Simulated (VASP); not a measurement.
# Sc in VASP: single point with PBE

Aim: the single point of Sc with PBE.

Everything below comes from runs of VASP 6.6.1. Logs are shortened: lines on timing, memory, paths and dates and some standing lists are left out, and cuts for length are marked.

**1. The cell of the first run**

The cell holds a sublattice, 1 atom: a = 4.464 Å, b = 4.464 Å, c = 4.464 Å, α = 60.00°, β = 60.00°, γ = 60.00°.

**2. Single point, PBE**

Input file INCAR:

```
PREC = Accurate ; ENCUT = 400
EDIFF = 1E-6 ; ISMEAR = 0
SIGMA = 0.1 ; LREAL = False
LASPH = True ; NELM = 120
ALGO = Normal ; ISIF = 2
LWAVE = False ; LCHARG = False
GGA = PE ; NBANDS = 12
GGA_COMPAT = False
```

Input file KPOINTS:

```
Automatic mesh
0
Gamma
  10 10 10
```

Input file POSCAR:

```
Sc
1.0
    0.0000000000      3.1563880400      3.1563880400
    3.1563880400      0.0000000000      3.1563880400
    3.1563880400      3.1563880400      0.0000000000
Sc
1
Direct
    0.0000000000      0.0000000000      0.0000000000
```

Potentials or basis: VASP PAW PBE potentials, release 64 (Sc_sv).

Command:

```console
$ cat potpaw_PBE.64/Sc_sv/POTCAR > POTCAR
$ mpirun -np 1 vasp_std > vasp.out
```

OUTCAR:

```text
PREC = Accurate
   ENCUT = 400
   EDIFF = 1E-6
   ISMEAR = 0
   LREAL = False
   LASPH = True
   NELM = 120
   ISIF = 2
   GGA = PE

 ion  position               nearest neighbor table
   1  0.000  0.000  0.000-

  LATTYP: Found a face centered cubic cell.
 ALAT       =     6.3127760800

  Lattice vectors:

 A1 = (   0.0000000000,   3.1563880400,   3.1563880400)
 A2 = (   3.1563880400,   0.0000000000,   3.1563880400)
 A3 = (   3.1563880400,   3.1563880400,   0.0000000000)

Analysis of symmetry for initial positions (statically):
=====================================================================
 Subroutine PRICEL returns:
 Original cell was already a primitive cell.

 Routine SETGRP: Setting up the symmetry group for a
 face centered cubic supercell.

 Subroutine GETGRP returns: Found 48 space group operations
 (whereof 48 operations were pure point group operations)
 out of a pool of 48 trial point group operations.

The static configuration has the point symmetry O_h .

Analysis of symmetry for dynamics (positions and initial velocities):
=====================================================================
 Subroutine PRICEL returns:
 Original cell was already a primitive cell.

 Routine SETGRP: Setting up the symmetry group for a
 face centered cubic supercell.

 Subroutine GETGRP returns: Found 48 space group operations
 (whereof 48 operations were pure point group operations)
 out of a pool of 48 trial point group operations.

The dynamic configuration has the point symmetry O_h .

 Subroutine INISYM returns: Found 48 space group operations
 (whereof 48 operations are pure point group operations),
 and found     1 'primitive' translations

----------------------------------------------------------------------------------------

                                     Primitive cell

  volume of cell :      62.8928

  direct lattice vectors                    reciprocal lattice vectors
     0.000000000  3.156388040  3.156388040    -0.158408913  0.158408913  0.158408913
     3.156388040  0.000000000  3.156388040     0.158408913 -0.158408913  0.158408913
     3.156388040  3.156388040  0.000000000     0.158408913  0.158408913 -0.158408913

  length of vectors
     4.463806774  4.463806774  4.463806774     0.274372287  0.274372287  0.274372287

  position of ions in fractional coordinates (direct lattice)
     0.000000000  0.000000000  0.000000000

  ion indices of the primitive-cell ions
   primitive index   ion index
                 1           1
[... 80 lines left out ...]
   POTIM  = 0.5000    time-step for ionic-motion
   TEBEG  =    0.0;   TEEND  =   0.0 temperature during run
   PSTRESS=    0.0 pullay stress
   NELECT =      11.0000    total number of electrons
   NUPDOWN=      -1.0000    fix difference up-down
   EMIN   =  10.00;   EMAX   =-10.00  energy-range for DOS
   EFERMI =   0.00;   METHOD = LEGACY
   ISMEAR =     0;   SIGMA  =   0.10  broadening in eV -4-tet -1-fermi 0-gaus
   EFERMI_NEDOS =   21; number of points for ismear=-14 and -15
   IALGO  =     38    algorithm
   IMIX   =      4    mixing-type and parameters
     AMIX     =   0.40;   BMIX     =  1.00
     AMIX_MAG =   1.60;   BMIX_MAG =  1.00
  volume/ion in A,a.u.               =      62.89       424.42
  Fermi-wavevector in a.u.,A,eV,Ry     =   0.915529  1.730099 11.404308  0.838193
  Thomas-Fermi vector in A             =   2.040281
   LORBIT       =      0    0 simple, 1 ext, 2 COOP (PROOUT), +10 PAW based schemes
   GGA     = PE    functional components
   LHFCALC =     F    Hartree Fock is set to
   AEXX    =    0.0000 exact exchange contribution
   IVDW    =     0    specifies the selected vdW correction
   LEPSILON=     F    determine dielectric tensor
   LRPA    =     F    only Hartree local field effects (RPA)
 non-spin polarized calculation
 Gauss-broadening in eV      SIGMA  =   0.10
  energy-cutoff  :      400.00
  volume of cell :       62.89
 maximum number of plane-waves:      1167
 NGX is ok and might be reduce to    30
   NGX = 15   NGY = 15   NGZ = 15

 number of electron      10.9999996 magnetization

 Free energy of the ion-electron system (eV)
  ---------------------------------------------------
  ext. energy  EPLUGINS =         0.00000000
  ---------------------------------------------------
  free energy    TOTEN  =        -4.06867538 eV

  energy without entropy =       -4.03840913  energy(sigma->0) =       -4.05354225

 E-fermi :  -0.1105     XC(G=0):  -6.7201

 val. band max:       -0.1105539958   @ k =  -0.4000   0.1000   0.0000
 cond. band min:      -0.1013541521   @ k =   0.5000   0.2000   0.1000
 fundamental gap:      0.0091998437
 Fermi energy:        -0.1105375257

 k-point     1 :       0.0000    0.0000    0.0000
  band No.  band energies     occupation
      1     -51.4393      2.00000
      2     -30.0080      2.00000
      3     -30.0080      2.00000
      4     -30.0080      2.00000
      5      -3.2884      2.00000
      6       0.3195      0.00000
      7       0.3195      0.00000
      8       0.3195      0.00000
      9       0.6779      0.00000
     10       0.6779      0.00000
     11       8.0166      0.00000
     12       8.0166      0.00000
[... 331 lines left out ...]
 k-point    24 :       0.4000    0.3000    0.0000
  band No.  band energies     occupation
      1     -51.4388      2.00000
      2     -30.0152      2.00000
      3     -30.0112      2.00000
      4     -30.0109      2.00000
      5      -1.4029      2.00000
      6      -0.1403      1.32583
      7       0.2310      0.00000
      8       0.7013      0.00000
      9       0.8319      0.00000
     10       0.8847      0.00000
     11       3.6543      0.00000
     12       4.4475      0.00000

 [... further k-points ...]

------------------------ aborting loop because EDIFF is reached ----------------------------------------

  FORCE on cell =-STRESS in cart. coord.  units (eV):
  Direction    XX          YY          ZZ          XY          YZ          ZX
  --------------------------------------------------------------------------------------
  -------------------------------------------------------------------------------------
  Total       -3.1874518     -3.1874518     -3.1874518     -0.0000000      0.0000000      0.0000000
  in kB      -81.1994417    -81.1994417    -81.1994417     -0.0000000      0.0000000      0.0000000
  external PRESSURE =     -81.1994417 kB  Pullay stress =       0.0000000 kB

 VOLUME and BASIS-vectors are now :
 -----------------------------------------------------------------------------
  energy-cutoff  :      400.00
  volume of cell :       62.89
      direct lattice vectors                 reciprocal lattice vectors
     0.000000000  3.156388040  3.156388040    -0.158408913  0.158408913  0.158408913
     3.156388040  0.000000000  3.156388040     0.158408913 -0.158408913  0.158408913
     3.156388040  3.156388040  0.000000000     0.158408913  0.158408913 -0.158408913

 POSITION                                       TOTAL-FORCE (eV/Angst)
 -----------------------------------------------------------------------------------
      0.00000      0.00000      0.00000        -0.000000     -0.000000      0.000000
 -----------------------------------------------------------------------------------
    total drift:                               -0.000000     -0.000000     -0.000000

  FREE ENERGIE OF THE ION-ELECTRON SYSTEM (eV)
  ---------------------------------------------------
  free  energy   TOTEN  =        -4.0686753780 eV

  energy  without entropy=       -4.0384091288  energy(sigma->0) =       -4.05354225
```

OSZICAR:

```text
N       E                     dE             d eps       ncg     rms          rms(c)
DAV:   1     0.590043126796E+02    0.59004E+02   -0.42804E+03  1192   0.622E+02
DAV:   2    -0.408107604846E+01   -0.63085E+02   -0.62307E+02  1128   0.245E+02
DAV:   3    -0.546133648289E+01   -0.13803E+01   -0.13393E+01  1784   0.403E+01
DAV:   4    -0.548648452606E+01   -0.25148E-01   -0.24969E-01  1480   0.408E+00
DAV:   5    -0.548682214117E+01   -0.33762E-03   -0.33702E-03  1624   0.498E-01    0.502E+00
DAV:   6    -0.411038418723E+01    0.13764E+01   -0.29856E+00  1732   0.173E+01    0.112E+00
DAV:   7    -0.407880783361E+01    0.31576E-01   -0.32013E-02  1600   0.128E+00    0.712E-01
DAV:   8    -0.406997490706E+01    0.88329E-02   -0.32023E-02  1180   0.247E+00    0.231E-01
DAV:   9    -0.407084791016E+01   -0.87300E-03   -0.15867E-02  1724   0.135E+00    0.273E-01
DAV:  10    -0.406881116569E+01    0.20367E-02   -0.82447E-03  1708   0.906E-01    0.659E-02
DAV:  11    -0.406867546150E+01    0.13570E-03   -0.40353E-04  1748   0.202E-01    0.805E-03
DAV:  12    -0.406867537804E+01    0.83460E-07   -0.32430E-06  1168   0.107E-02
   1 F= -.40686754E+01 E0= -.40535423E+01  d E =-.302662E-01
```

stdout:

```text
POSCAR found type information on POSCAR Sc
 POSCAR found :  1 types and       1 ions
 scaLAPACK will be used
 LDA part: xc-table for (Slater+PW92), standard interpolation
 POSCAR, INCAR and KPOINTS ok, starting setup
 FFT: planning ... GRIDC
 FFT: planning ... GRID_SOFT
 FFT: planning ... GRID
 WAVECAR not read
 entering main loop
```

It took 16 s on 1 thread of AMD EPYC 7R13 (Zen 3), shared host; peak memory 0.14 GiB.

Results:

| Quantity | Value |
| --- | --- |
| Free energy | -4.0687 eV |
| Pressure | -8.1 GPa |
